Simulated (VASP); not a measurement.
Set up this calculation in VASP 6.6.1, as the native input.

```yaml
Task: single point
Functional: PBE
Dispersion: D3(BJ)
Potentials_or_basis: VASP PAW PBE potentials, release 64 (Si, C)
Cutoff: 520 eV
k_mesh: 5 × 4 × 1
Occupations: gaussian, width 0.03 eV
Spin: no spin polarisation
Dipole_correction: yes
Further_INCAR_settings: ALGO = Normal; EDIFF = 1e-06; NBANDS = 56; NELMDL = -8
```

The structure of SiC lies in POSCAR:

```
SiC
1.0
    3.0710398109      0.0000000000      0.0000000000
    0.0000000000      5.0353087809      0.0000000000
    0.0000000000      0.0000000000     25.5249742722
Si C
10 10
Direct
    0.5000000000     -0.0233493179      0.2838570246
    0.0000000000      0.5098168798      0.3061003173
    1.0000000000     -0.0050489096      0.3791874880
    0.5000000000      0.5000426225      0.4129430316
    0.5000000000     -0.0023114570      0.4827158645
    1.0000000000      0.4976885419      0.5172841016
    1.0000000000      0.0000426804      0.5870569521
    0.5000000000      0.4949510679      0.6208124847
    0.5000000000      0.0098169724      0.6938997161
    1.0000000000      0.4766507385      0.7161429986
    0.5000000000      0.6341613533      0.2767126410
    0.0000000000      0.1352116554      0.3076677324
    1.0000000000      0.6212900501      0.3785624492
    0.5000000000      0.1230899534      0.4129070215
    0.5000000000      0.6220969789      0.4829057853
    1.0000000000      0.1220969624      0.5170941846
    1.0000000000      0.6230899509      0.5870929705
    0.5000000000      0.1212900741      0.6214375416
    0.5000000000      0.6352117609      0.6923322881
    1.0000000000      0.1341614417      0.7232874067
```

These files were run (other wordings do the same):

INCAR

```
PREC     = Accurate       # precision mode
ENCUT    = 520            # plane-wave cutoff, eV
EDIFF    = 1E-6           # SCF threshold, eV
ISMEAR   = 0              # smearing method
SIGMA    = 0.03           # smearing width, eV
LREAL    = F              # projectors in reciprocal space
LASPH    = T              # aspherical terms in the spheres
NELM     = 120            # most SCF steps
ALGO     = Normal         # electronic algorithm
ISIF     = 2              # what is computed and relaxed
LWAVE    = F              # write WAVECAR
LCHARG   = F              # write CHGCAR
LDIPOL   = T            
IDIPOL   = 3            
DIPOL    = 0.5 0.5 0.500
GGA      = PE             # functional
IVDW     = 12             # dispersion correction
NBANDS   = 56             # bands
GGA_COMPAT= F            
NELMDL   = -8
```

KPOINTS

```
Automatic mesh
0
Gamma
  5 4 1
```

Potentials or basis: VASP PAW PBE potentials, release 64 (Si, C).

Launch:

```console
$ cat potpaw_PBE.64/Si/POTCAR potpaw_PBE.64/C/POTCAR > POTCAR
$ mpirun -np 1 vasp_std > vasp.out
```

It gave:

The largest force is 0.056 eV/Å. The band gap on the k mesh is 1.66 eV (least direct gap 1.95 eV). The dispersion energy per atom is -0.263 eV.

Run time: 9.7 min on 1 thread of Oxide Virtual Turin-like Processor, with other jobs on the host, peak memory 0.48 GiB.
